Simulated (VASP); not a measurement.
Wanted: the native input for a VASP 6.6.1 run.

```
Task                   : single point
Functional             : PBE
Potentials or basis    : VASP PAW PBE potentials, release 64 (V_sv, N)
Cutoff                 : 600 eV
k mesh                 : 8 × 8 × 8
Occupations            : gaussian, width 0.1 eV
Spin                   : no spin polarisation
Dipole correction      : no
Further INCAR settings : ALGO = Normal; EDIFF = 1e-06; NBANDS = 16
```

The structure of VN lies in POSCAR:

```
VN
1.0
    0.0000000000      2.0920707581      2.0920707581
    2.0920707581      0.0000000000      2.0920707581
    2.0920707581      2.0920707581      0.0000000000
V N
1 1
Direct
    0.5000000000      0.5000000000      0.5000000000
    0.0000000000      0.0000000000      0.0000000000
```

One way to write it, as run:

INCAR

```
SYSTEM = VN
ALGO = Normal
EDIFF = 1E-6
ENCUT = 600
GGA = PE
GGA_COMPAT = .False.
ISIF = 2
ISMEAR = 0
LASPH = .True.
LCHARG = .True.
LELF = .True.
LREAL = .False.
LVHAR = .True.
LWAVE = .False.
NBANDS = 16
NELM = 120
PREC = Accurate
SIGMA = 0.1
```

KPOINTS

```
k-points
0
Gamma
  8 8 8
  0 0 0
```

Potentials or basis: VASP PAW PBE potentials, release 64 (V_sv, N).

The run is started by

```bash
$ cat potpaw_PBE.64/V_sv/POTCAR potpaw_PBE.64/N/POTCAR > POTCAR
$ mpirun -np 1 vasp_std > vasp.out
```

It gave:

The pressure is -13.4 GPa and the band gap on the k mesh is zero (band 9 reaches 11.83 eV, above the bottom of band 10 at 9.86 eV).

Caveat: the run has no spin polarisation.

Run time: 4.1 s on 1 thread of Intel(R) Xeon(R) 6975P-C (Granite Rapids), with other jobs on the host, peak memory 0.14 GiB.
